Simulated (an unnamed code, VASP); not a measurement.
# Two plane-wave programs on SiO2

Contents of INCAR:

```
PREC     = Accurate       # precision mode
ENCUT    = 600            # plane-wave cutoff, eV
EDIFF    = 1E-7           # SCF threshold, eV
ISMEAR   = -1             # smearing method
SIGMA    = 0.05           # smearing width, eV
LREAL    = F              # projectors in reciprocal space
LASPH    = T              # aspherical terms in the spheres
NELM     = 120            # most SCF steps
ALGO     = Normal         # electronic algorithm
ISIF     = 3              # what is computed and relaxed
LWAVE    = F              # write WAVECAR
LCHARG   = F              # write CHGCAR
GGA      = B5             # functional
ALDAX    = 1.0          
AGGAX    = 1.0          
AGGAC    = 1.0          
ALDAC    = 0.0          
IBRION   = 2              # ionic algorithm
NSW      = 60             # ionic steps
EDIFFG   = -0.01          # ionic threshold
GGA_COMPAT= F            
NELMIN   = 4
```

KPOINTS

```
regular mesh
0
Gamma
  6 6 4
```

Contents of POSCAR:

```
SiO2
1.0
    4.9820000000      0.0000000000      0.0000000000
    0.0000000000      4.9820000000      0.0000000000
    0.0000000000      0.0000000000      6.9630000000
Si O
4 8
Direct
    0.7989700000      0.2010300000      0.7500000000
    0.7010300000      0.7010300000      0.5000000000
    0.2010300000      0.7989700000      0.2500000000
    0.2989700000      0.2989700000      0.0000000000
    0.1034700000      0.2398900000      0.8218700000
    0.2601100000      0.6034700000      0.0718700000
    0.8965300000      0.7601100000      0.3218700000
    0.7398900000      0.3965300000      0.5718700000
    0.6034700000      0.2601100000      0.9281300000
    0.7601100000      0.8965300000      0.6781300000
    0.3965300000      0.7398900000      0.4281300000
    0.2398900000      0.1034700000      0.1781300000
```

input.yaml

```yaml
crystal:
  lattice:
    - [4.982, 0.0, 0.0]
    - [0.0, 4.982, 0.0]
    - [0.0, 0.0, 6.963]
  atoms:
    - { symbol: Si, position: [0.79897, 0.20103, 0.75] }
    - { symbol: Si, position: [0.70103, 0.70103, 0.5] }
    - { symbol: Si, position: [0.20103, 0.79897, 0.25] }
    - { symbol: Si, position: [0.29897, 0.29897, 0.0] }
    - { symbol: O, position: [0.10347, 0.23989, 0.82187] }
    - { symbol: O, position: [0.26011, 0.60347, 0.07187] }
    - { symbol: O, position: [0.89653, 0.76011, 0.32187] }
    - { symbol: O, position: [0.73989, 0.39653, 0.57187] }
    - { symbol: O, position: [0.60347, 0.26011, 0.92813] }
    - { symbol: O, position: [0.76011, 0.89653, 0.67813] }
    - { symbol: O, position: [0.39653, 0.73989, 0.42813] }
    - { symbol: O, position: [0.23989, 0.10347, 0.17813] }
hamiltonian:
  xc: blyp
  pseudopotentials: { kind: paw }
kpoints:
  mp_grid: { grid: [6, 6, 4] }
scf:
  occupations: { method: fermi_dirac, width: 0.05 }
output:
  forces: true
  stress: true
  eigenvalues: true
  write_density: true
  write_potential: true
  elf: true
  volumetric_format: npy
relax:
  f_tol: 0.01
  max_steps: 40
  cell: { stress_tol: 0.05 }
```

Alike in both runs: task relaxation of cell and atoms; functional BLYP; k mesh 6 × 6 × 4; occupations fermi-dirac, width 0.05 eV; no spin polarisation.

|  | VASP | unnamed code |
| --- | --- | --- |
| version | VASP 6.6.1 | unnamed code |
| potentials or method | VASP PAW PBE potentials, release 64 (Si, O) | unnamed-code PAW |
| plane-wave cutoff (eV) | 600 | 420 |
| valence electrons in the cell | 64 | 64 |

```tsv
	VASP	unnamed code	unnamed code less VASP
gap on the k mesh at the Fermi level, each at its own relaxed structure (eV)	5.44	5.45	+0.011
relaxed volume (Å³/atom)	15.98	16.02	+0.039
relaxed length of the cell vector where the two differ most in proportion (Å)	7.223	7.233	+0.0098
```

VASP's potentials were made for PBE, not for BLYP.

Noted on the unnamed code's run: the plane-wave basis is chosen anew once the cell has moved, so the energies of steps on either side of that aren't comparable.

How long it took:

|  | VASP | unnamed code |
| --- | --- | --- |
| wall time | not given | 94 s |
| run on | 1 core | 4 threads |
| processor | Intel Xeon 6975P-C (Granite Rapids) | Arm Neoverse V1 |
| launch command | `mpirun -np 1 vasp_std > vasp.out` | `dft run input.yaml --threads 4 --pin off --max-ram 11264MiB --backend cpu --events-out ev --progress --plain --runs-dir out` |

Each run was timed once on a shared host, so it is rough. The unnamed code's time covers its whole relaxation, of 12 steps. The unnamed code was a development build. These times show the scale of the cost.
